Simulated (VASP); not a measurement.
## Sr: single point with PBEsol

The system is Sr.

```
Sr
1.0
    -2.43500    2.43500    2.43500
     2.43500   -2.43500    2.43500
     2.43500    2.43500   -2.43500
Sr
1
Direct
  0.00000 0.00000 0.00000
```

This isn't the form of Sr at room conditions, which is fcc.

- Program: VASP 6.6.1
- Task: single point
- Functional: PBEsol
- Potentials or basis: VASP PAW PBE potentials, release 64 (Sr_sv)
- Cutoff: 500 eV
- k mesh: 7 × 7 × 7
- Occupations: fermi-dirac, width 0.1 eV
- Spin: no spin polarisation

```json
{
  "Pressure": "-1.2 GPa",
  "Band gap on the k mesh": "zero (bands 5 and 6 overlap by 0.22 eV)"
}
```

Levels at points of the mesh, in eV from the Fermi level:
```
           k point  band 1  band 2  band 3  band 4  band 5  band 6  band 7  band 8  band 9  band 10
(0.00, 0.00, 0.00)  -36.63  -18.53  -18.53  -18.53   -3.57    2.31    2.31    2.31    3.59     3.59
```

It took 7.6 s on 1 thread of Intel Xeon 8481C, on a shared host, peak memory 0.17 GiB.

Caveat: the PAW data sets were made with another functional, which shifts forces and pressure a little.
